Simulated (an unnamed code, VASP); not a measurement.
One calculation of BaY3Si, two programs

```
Ba Y Si
1.0
     4.71410    0.00000    0.00000
    -2.35705    4.08253    0.00000
     0.00000    0.00000    8.92128
Ba Y Si
1 3 1
Direct
  0.66667 0.33333 0.50000
  0.33333 0.66667 0.50000
  0.66667 0.33333 0.16608
  0.66667 0.33333 0.83392
  0.33333 0.66667 0.00000
```

Alike in both runs: functional PBE; k mesh 12 × 12 × 4; occupations gaussian, width 0.1 eV; no spin polarisation.

The unnamed code relaxed the structure, and its values are those at the end. VASP's run is a single point on that final structure, the one shown.

```csv
,VASP,unnamed code
version,VASP 6.6.1,unnamed code
potentials or method,"VASP PAW PBE potentials, release 64 (Ba_sv, Y_sv, Si)","scalar-relativistic, plane waves, PAW"
plane-wave cutoff (eV),500,420
valence electrons in the cell,47,47
```

```tsv
	VASP	unnamed code	unnamed code less VASP
gap on the k mesh at the Fermi level (eV)	none	none	-
pressure (GPa)	0.6	0.0	-0.58
rms of the force components (eV/Å)	0.018	0.001	-0.0171
```

A gap of «none» marks a metal or a gap that the smearing closes.

Neither program's run includes spin-orbit coupling.

Run times:

|  | unnamed code | VASP |
| --- | --- | --- |
| wall time | 111 s | not given |
| run on | 1 thread | 4 cores (one MPI rank each) |
| processor | Arm Neoverse V2 | Intel Xeon Platinum 8259CL (Skylake/Cascade Lake) |
| launch command | `dft run input.yaml --threads 1 --pin off --max-ram 2560MiB --backend cpu --events-out ev --progress --plain --runs-dir out` | `mpirun -np 4 vasp_std > vasp.out` |

Each run was timed once on a shared host, so it is rough. The unnamed code's time covers its whole relaxation, of 4 steps. The unnamed code was a development build.
